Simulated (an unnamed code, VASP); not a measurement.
One calculation of Al2O3, two programs

Contents of INCAR:

```
ALGO = Normal ; EDIFF = 1E-6
ENCUT = 520 ; GGA = CA
ISIF = 2 ; ISMEAR = 0
LASPH = T ; LCHARG = T
LELF = T ; LREAL = F
LVHAR = T ; LWAVE = F
NBANDS = 20 ; NELM = 60
PREC = Accurate ; SIGMA = 0.01
```

Contents of KPOINTS:

```
k-points
0
Gamma
  12 12 2
```

Contents of POSCAR:

```
Al2O3
1.0
    2.8843249500      0.0000000000      0.0000000000
   -1.4421624700      2.4978986800      0.0000000000
    0.0000000000      0.0000000000      9.3367544600
Al O
2 3
Direct
    0.0000000000      0.0000000000      0.1499923300
    0.0000000000      0.0000000000      0.8500076700
    0.3383375395      0.6766750790      0.2223169200
    0.6666666667      0.3333333333      0.0000000000
    0.3333333333      0.6666666667      0.7776830800
```

Input for the unnamed code:

```yaml
crystal:
  lattice:
    - [2.88432495, 0.0, 0.0]
    - [-1.44216247, 2.49789868, 0.0]
    - [0.0, 0.0, 9.33675446]
  atoms:
    - { symbol: Al, position: [0.0, 0.0, 0.14999233] }
    - { symbol: Al, position: [0.0, 0.0, 0.85000767] }
    - { symbol: O, position: [0.33833753949139184, 0.676675079017483, 0.22231692] }
    - { symbol: O, position: [0.6666666666666666, 0.3333333333333333, 0.0] }
    - { symbol: O, position: [0.3333333333333333, 0.6666666666666666, 0.77768308] }
kpoints:
  mp_grid:
    grid: [12, 12, 2]
hamiltonian:
  xc: lda
scf:
  occupations:
    method: fixed
output:
  forces: true
```

Alike in both runs: task single point; functional LDA; k mesh 12 × 12 × 2; no spin polarisation.

|  | VASP | unnamed code |
| --- | --- | --- |
| version | VASP 6.6.1 | unnamed code |
| potentials or method | VASP PAW LDA potentials, release 64 (Al, O) | plane waves, PAW |
| plane-wave cutoff (eV) | 520 | 420 |
| occupations | gaussian, width 0.01 eV | fixed |
| valence electrons in the cell | 24 | 24 |

```tsv
	VASP	unnamed code	unnamed code less VASP
rms of the force components (eV/Å)	0.231	0.236	+0.0048
```

LDA's correlation is that of Perdew and Zunger in VASP and of Perdew and Wang (1992) in the unnamed code. Atom by atom the forces differ by 0.011 eV/Å (rms over components).

Run times:

- unnamed code: 8.4 s of wall time on 1 thread of an Arm Neoverse V1.

Each run was timed once on a host shared with other jobs, which can slow it. A time includes anything else that the run computed. The unnamed code was a development build. These times show the scale of the cost.
